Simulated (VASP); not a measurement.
# InAsH2 in VASP: notebook

InAsH2 is run at these levels: PBE+D3(BJ); tasks: single point.

All numbers are computed with VASP 6.6.1; they aren't measurements. Logs are shortened: lines on timing, memory, paths and dates and some standing lists are left out, and cuts for length are marked.

### 1 The cell of the first run

The cell holds a slab with vacuum, 4 atoms: a = 4.262 Å, b = 4.262 Å, c = 22.100 Å, α = 90.00°, β = 90.00°, γ = 120.00°.

### 2 Single point, PBE+D3(BJ)

Contents of INCAR:

```
ALGO = Normal
DIPOL = 0.5 0.5 0.497
EDIFF = 1E-6
ENCUT = 400
GGA = PE
GGA_COMPAT = F
IDIPOL = 3
ISIF = 2
ISMEAR = 0
IVDW = 12
LASPH = T
LCHARG = F
LDIPOL = T
LREAL = F
LWAVE = F
NBANDS = 18
NELM = 120
NELMDL = -8
PREC = Accurate
SIGMA = 0.05
```

Contents of KPOINTS:

```
k-points
0
Gamma
  9 9 1
```

Contents of POSCAR:

```
InAsH2
1.0
    4.2621300000      0.0000000000      0.0000000000
   -2.1310650000      3.6911128500      0.0000000000
    0.0000000000      0.0000000000     22.0999999560
In As H
1 1 2
Direct
    0.3333333300      0.6666666700      0.5144796400
    0.6666666700      0.3333333300      0.4751131200
    0.3333333300      0.6666666700      0.5927601802
    0.6666666700      0.3333333300      0.4072398198
```

Potentials or basis: VASP PAW PBE potentials, release 64 (In_d, As, H).

Run with:

```bash
> cat potpaw_PBE.64/In_d/POTCAR potpaw_PBE.64/As/POTCAR potpaw_PBE.64/H/POTCAR > POTCAR
> mpirun -np 1 vasp_std > vasp.out
```

OUTCAR:

```text
EDIFF = 1E-6
   ENCUT = 400
   GGA = PE
   ISIF = 2
   ISMEAR = 0
   IVDW = 12
   LASPH = T
   LREAL = F
   NELM = 120
   NELMDL = -8
   PREC = Accurate
 IVDW          = 12

 ion  position               nearest neighbor table
   1  0.333  0.667  0.514-   3 1.73   2 2.61   2 2.61   2 2.61
   2  0.667  0.333  0.475-   4 1.50   1 2.61   1 2.61   1 2.61
   3  0.333  0.667  0.593-   1 1.73
   4  0.667  0.333  0.407-   2 1.50

  LATTYP: Found a hexagonal cell.
 ALAT       =     4.2621300000
 C/A-ratio  =     5.1852008165

  Lattice vectors:

 A1 = (   4.2621300000,   0.0000000000,   0.0000000000)
 A2 = (  -2.1310650000,   3.6911128500,   0.0000000000)
 A3 = (   0.0000000000,   0.0000000000,  22.0999999560)

Analysis of symmetry for initial positions (statically):
=====================================================================
 Subroutine PRICEL returns:
 Original cell was already a primitive cell.

 Routine SETGRP: Setting up the symmetry group for a
 hexagonal supercell.

 Subroutine GETGRP returns: Found  6 space group operations
 (whereof  6 operations were pure point group operations)
 out of a pool of 24 trial point group operations.

The static configuration has the point symmetry C_3v.

Analysis of symmetry for dynamics (positions and initial velocities):
=====================================================================
 Subroutine PRICEL returns:
 Original cell was already a primitive cell.

 Routine SETGRP: Setting up the symmetry group for a
 hexagonal supercell.

 Subroutine GETGRP returns: Found  6 space group operations
 (whereof  6 operations were pure point group operations)
 out of a pool of 24 trial point group operations.

The dynamic configuration has the point symmetry C_3v.

 Subroutine INISYM returns: Found  6 space group operations
 (whereof  6 operations are pure point group operations),
 and found     1 'primitive' translations

----------------------------------------------------------------------------------------

                                     Primitive cell

  volume of cell :     347.6773

  direct lattice vectors                    reciprocal lattice vectors
     4.262130000  0.000000000  0.000000000     0.234624472  0.135460502  0.000000000
    -2.131065000  3.691112850  0.000000000     0.000000000  0.270921004  0.000000000
     0.000000000  0.000000000 22.099999956     0.000000000  0.000000000  0.045248869

  length of vectors
     4.262130000  4.262129996 22.099999956     0.270921004  0.270921004  0.045248869

  position of ions in fractional coordinates (direct lattice)
     0.333333330  0.666666670  0.514479640
     0.666666670  0.333333330  0.475113120
     0.333333330  0.666666670  0.592760180
     0.666666670  0.333333330  0.407239820

  ion indices of the primitive-cell ions
   primitive index   ion index
                 1           1
                 2           2
                 3           3
                 4           4

----------------------------------------------------------------------------------------

 KPOINTS: k-points

Automatic generation of k-mesh.
 Grid dimensions read from file:
 generate k-points for:    9    9    1

 Generating k-lattice:

  Cartesian coordinates                     Fractional coordinates (reciprocal lattice)
     0.026069386  0.015051167  0.000000000     0.111111111  0.000000000  0.000000000
     0.000000000  0.030102334  0.000000000     0.000000000  0.111111111  0.000000000
     0.000000000  0.000000000  0.045248869     0.000000000  0.000000000  1.000000000

  Length of vectors
     0.030102334  0.030102334  0.045248869

  Shift w.r.t. Gamma in fractional coordinates (k-lattice)
     0.000000000  0.000000000  0.000000000

 Subroutine IBZKPT returns following result:
 ===========================================

 Found     12 irreducible k-points:

 Following reciprocal coordinates:
            Coordinates               Weight
  0.000000  0.000000  0.000000      1.000000
  0.111111  0.000000  0.000000      6.000000
  0.222222 -0.000000  0.000000      6.000000
  0.333333  0.000000  0.000000      6.000000
  0.444444 -0.000000  0.000000      6.000000
  0.111111  0.111111  0.000000      6.000000
  0.222222  0.111111  0.000000     12.000000
  0.333333  0.111111  0.000000     12.000000
  0.444444  0.111111  0.000000      6.000000
  0.222222  0.222222  0.000000      6.000000
  0.333333  0.222222  0.000000     12.000000
  0.333333  0.333333  0.000000      2.000000
   k-points           NKPTS =     12   k-points in BZ     NKDIM =     12   number of bands    NBANDS=     18
   number of dos      NEDOS =    301   number of ions     NIONS =      4
   total plane-waves  NPLWV = 112896
   dimension x,y,z NGX =    28 NGY =   28 NGZ =  144
   dimension x,y,z NGXF=    56 NGYF=   56 NGZF=  288
   ions per type =               1   1   2
   NGX,Y,Z   is equivalent  to a cutoff of  10.92, 10.92, 10.83 a.u.
   NGXF,Y,Z  is equivalent  to a cutoff of  21.84, 21.84, 21.66 a.u.
 SYSTEM =  unknown system
   PREC   = accura    normal or accurate (medium, high low for compatibility)
   ISTART =      0    job   : 0-new  1-cont  2-samecut
   ICHARG =      2    charge: 1-file 2-atom 10-const
   ISPIN  =      1    spin polarized calculation?
   LNONCOLLINEAR =      F non collinear calculations
   LSORBIT =      F    spin-orbit coupling
   LASPH  =      T    aspherical Exc in radial PAW
   ENCUT  =  400.0 eV  29.40 Ry    5.42 a.u.   6.95  6.95 36.04*2*pi/ulx,y,z
   NELM   =    120;   NELMIN=  2; NELMDL= -8     # of ELM steps
   EDIFF  = 0.1E-05   stopping-criterion for ELM
   LREAL  =      F    real-space projection
   EDIFFG = 0.1E-04   stopping-criterion for IOM
   NSW    =      0    number of steps for IOM
   IBRION =     -1    ionic relax: 0-MD 1-quasi-New 2-CG
   NFREE  =      0    steps in history (QN), initial steepest desc. (CG)
   ISIF   =      2    stress and relaxation
   ISYM   =      2    0-nonsym 1-usesym 2-fastsym
   POTIM  = 0.5000    time-step for ionic-motion
   TEBEG  =    0.0;   TEEND  =   0.0 temperature during run
   PSTRESS=    0.0 pullay stress
   NELECT =      20.0000    total number of electrons
   NUPDOWN=      -1.0000    fix difference up-down
   EMIN   =  10.00;   EMAX   =-10.00  energy-range for DOS
   EFERMI =   0.00;   METHOD = LEGACY
   ISMEAR =     0;   SIGMA  =   0.05  broadening in eV -4-tet -1-fermi 0-gaus
   EFERMI_NEDOS =   21; number of points for ismear=-14 and -15
   IALGO  =     38    algorithm
   IMIX   =      4    mixing-type and parameters
     AMIX     =   0.40;   BMIX     =  1.00
     AMIX_MAG =   1.60;   BMIX_MAG =  1.00
  volume/ion in A,a.u.               =      86.92       586.56
  Fermi-wavevector in a.u.,A,eV,Ry     =   0.631965  1.194240  5.433884  0.399379
  Thomas-Fermi vector in A             =   1.695119
   LORBIT       =      0    0 simple, 1 ext, 2 COOP (PROOUT), +10 PAW based schemes
   GGA     = PE    functional components
   LHFCALC =     F    Hartree Fock is set to
   AEXX    =    0.0000 exact exchange contribution
   IVDW    =    12    specifies the selected vdW correction
   LEPSILON=     F    determine dielectric tensor
   LRPA    =     F    only Hartree local field effects (RPA)
 non-spin polarized calculation
 Gauss-broadening in eV      SIGMA  =   0.05
  energy-cutoff  :      400.00
  volume of cell :      347.68
 maximum number of plane-waves:      6338
 NGX is ok and might be reduce to    28
   NGX = 13   NGY = 13   NGZ = 73

 dipolmoment           0.000000      0.000000     -0.000002 electrons x Angstroem

 number of electron      19.9999999 magnetization

 dipolmoment           0.000000      0.000000      0.114704 electrons x Angstroem

 Free energy of the ion-electron system (eV)
  ---------------------------------------------------
  ext. energy  EPLUGINS =         0.00000000
  ---------------------------------------------------
  free energy    TOTEN  =       -13.58681219 eV

  energy without entropy =      -13.58681219  energy(sigma->0) =      -13.58681219

 E-fermi :  -3.4745     XC(G=0):  -2.2643

 val. band max:       -3.7049121196   @ k =   0.0000   0.0000   0.0000
 cond. band min:      -2.0868135808   @ k =   0.0000   0.0000   0.0000
 fundamental gap:      1.6180985388
 Fermi energy:        -3.4745004695

 k-point     1 :       0.0000    0.0000    0.0000
  band No.  band energies     occupation
      1     -17.4495      2.00000
      2     -17.4134      2.00000
      3     -17.4134      2.00000
      4     -17.2263      2.00000
      5     -17.2263      2.00000
      6     -14.9302      2.00000
[... 10 lines left out ...]
     17       2.0387      0.00000
     18       2.8771      0.00000

 k-point     2 :       0.1111    0.0000    0.0000
  band No.  band energies     occupation
      1     -17.4673      2.00000
      2     -17.4064      2.00000
      3     -17.4024      2.00000
      4     -17.2316      2.00000
      5     -17.2270      2.00000
      6     -14.8389      2.00000
[... 10 lines left out ...]
     17       2.1816      0.00000
     18       2.9017      0.00000

 k-point     3 :       0.2222   -0.0000    0.0000
  band No.  band energies     occupation
      1     -17.5027      2.00000
      2     -17.3886      2.00000
      3     -17.3842      2.00000
      4     -17.2435      2.00000
      5     -17.2288      2.00000
      6     -14.5909      2.00000
[... 10 lines left out ...]
     17       2.4840      0.00000
     18       3.0007      0.00000

 k-point     4 :       0.3333    0.0000    0.0000
  band No.  band energies     occupation
      1     -17.5384      2.00000
      2     -17.3683      2.00000
      3     -17.3678      2.00000
      4     -17.2549      2.00000
      5     -17.2306      2.00000
      6     -14.2696      2.00000
[... 123 lines left out ...]
      4     -17.2546      2.00000
      5     -17.2356      2.00000
      6     -14.1148      2.00000
[... 10 lines left out ...]
     17       3.1160      0.00000
     18       3.7760      0.00000

 k-point    11 :       0.3333    0.2222    0.0000
  band No.  band energies     occupation
      1     -17.5568      2.00000
      2     -17.3656      2.00000
      3     -17.3532      2.00000
      4     -17.2553      2.00000
      5     -17.2399      2.00000
      6     -13.9200      2.00000
[... 10 lines left out ...]
     17       3.8986      0.00000
     18       4.1567      0.00000

 k-point    12 :       0.3333    0.3333    0.0000
  band No.  band energies     occupation
      1     -17.5580      2.00000
      2     -17.3591      2.00000
      3     -17.3590      2.00000
      4     -17.2492      2.00000
      5     -17.2474      2.00000
      6     -13.8500      2.00000
[... 10 lines left out ...]
     17       4.2981      0.00000
     18       4.3388      0.00000

------------------------ aborting loop because EDIFF is reached ----------------------------------------

 vacuum level on the upper side and lower side of the slab       (xc-potential included)         0.503        -0.816

 Edisp (eV)   -0.36893

 E8    (eV) :    -0.1662

  FORCE on cell =-STRESS in cart. coord.  units (eV):
  Direction    XX          YY          ZZ          XY          YZ          ZX
  --------------------------------------------------------------------------------------
  -------------------------------------------------------------------------------------
  Total       1.12788     1.12788     0.76571     0.00000     0.00000     0.00000
  in kB       5.19753     5.19753     3.52855     0.00000     0.00000     0.00000
  external pressure =        4.64 kB  Pullay stress =        0.00 kB

 VOLUME and BASIS-vectors are now :
 -----------------------------------------------------------------------------
  energy-cutoff  :      400.00
  volume of cell :      347.68
      direct lattice vectors                 reciprocal lattice vectors
     4.262130000  0.000000000  0.000000000     0.234624472  0.135460502  0.000000000
    -2.131065000  3.691112850  0.000000000     0.000000000  0.270921004  0.000000000
     0.000000000  0.000000000 22.099999956     0.000000000  0.000000000  0.045248869

 POSITION                                       TOTAL-FORCE (eV/Angst)
 -----------------------------------------------------------------------------------
     -0.00000      2.46074     11.37000        -0.000000     -0.000000      0.229123
      2.13107      1.23037     10.50000         0.000000      0.000000      0.173636
     -0.00000      2.46074     13.10000        -0.000000      0.000000      0.018845
      2.13107      1.23037      9.00000        -0.000000      0.000000     -0.421604
 -----------------------------------------------------------------------------------
    total drift:                                0.000007     -0.000004      0.000104

  FREE ENERGIE OF THE ION-ELECTRON SYSTEM (eV)
  ---------------------------------------------------
  free  energy   TOTEN  =       -13.9557453662 eV

  energy  without entropy=      -13.9557453662  energy(sigma->0) =      -13.95574537

 vacuum level on the upper side and lower side of the slab         2.101         0.768
```

Wall time 2.9 min (1 thread of Intel Xeon 8259CL, shared host); peak memory 0.36 GiB.

Results:

- Free energy: -13.9557 eV
- Largest force: 0.422 eV/Å
- Band gap on the k mesh: 1.62 eV
- Dispersion energy per atom: -0.092 eV

Forces on the atoms (eV/Å):
```
In   0.000  0.000  0.229
As   0.000  0.000  0.174
H    0.000  0.000  0.019
H    0.000  0.000 -0.422
```

Caveat: spin-orbit coupling is left out, which moves the levels of the heavy elements.

### 3 Single point, PBE+D3(BJ)

This run uses another cell than the first one.

Contents of INCAR:

```
SYSTEM = InAsH2
  PREC = Accurate
  ENCUT = 400
  EDIFF = 1E-6
  ISMEAR = 0
  SIGMA = 0.05
  LREAL = .False.
  LASPH = .True.
  NELM = 120
  ALGO = Normal
  ISIF = 2
  LWAVE = .False.
  LCHARG = .True.
  LDIPOL = .True.
  IDIPOL = 3
  DIPOL = 0.5 0.5 0.497
  GGA = PE
  IVDW = 12
  LELF = .True.
  LVHAR = .True.
  LVACPOTAV = .True.
  NBANDS = 18
  GGA_COMPAT = .False.
  NELMDL = -8
```

Contents of KPOINTS:

```
Automatic mesh
0
Gamma
  9 9 1
  0 0 0
```

Contents of POSCAR:

```
InAsH2
1.0
    4.3582933071      0.0000000000      0.0000000000
   -2.1791466536      3.7743927211      0.0000000000
    0.0000000000      0.0000000000     22.0999999560
In As H
1 1 2
Direct
    0.3333333333      0.6666666667      0.5144604717
    0.6666666667      0.3333333333      0.4754541364
    0.3333333333      0.6666666667      0.5929589305
    0.6666666667      0.3333333333      0.4067192214
```

Potentials or basis: VASP PAW PBE potentials, release 64 (In_d, As, H).

Run with:

```bash
> cat potpaw_PBE.64/In_d/POTCAR potpaw_PBE.64/As/POTCAR potpaw_PBE.64/H/POTCAR > POTCAR
> mpirun -np 1 vasp_std > vasp.out
```

Run time: 3 min. Hardware: 1 thread of Intel Xeon 8259CL, shared host; peak memory 0.36 GiB.

It converged, with:

```
Free energy                : -13.9878 eV
Largest force              : 0.093 eV/Å
Band gap on the k mesh     : 1.42 eV
Dispersion energy per atom : -0.087 eV
```

Forces in eV/Å, atoms in the order of the input:
```
In   0.000  0.000  0.027
As   0.000  0.000  0.079
H    0.000  0.000 -0.013
H    0.000  0.000 -0.093
```

Levels at points of the mesh, in eV from the valence-band top:
```
           k point  band 8  band 9  band 10  band 11  band 12  band 13
(0.00, 0.00, 0.00)   -1.95    0.00     0.00     1.42     3.85     4.89
```

Caveat: spin-orbit coupling is left out, which moves the levels of the heavy elements.
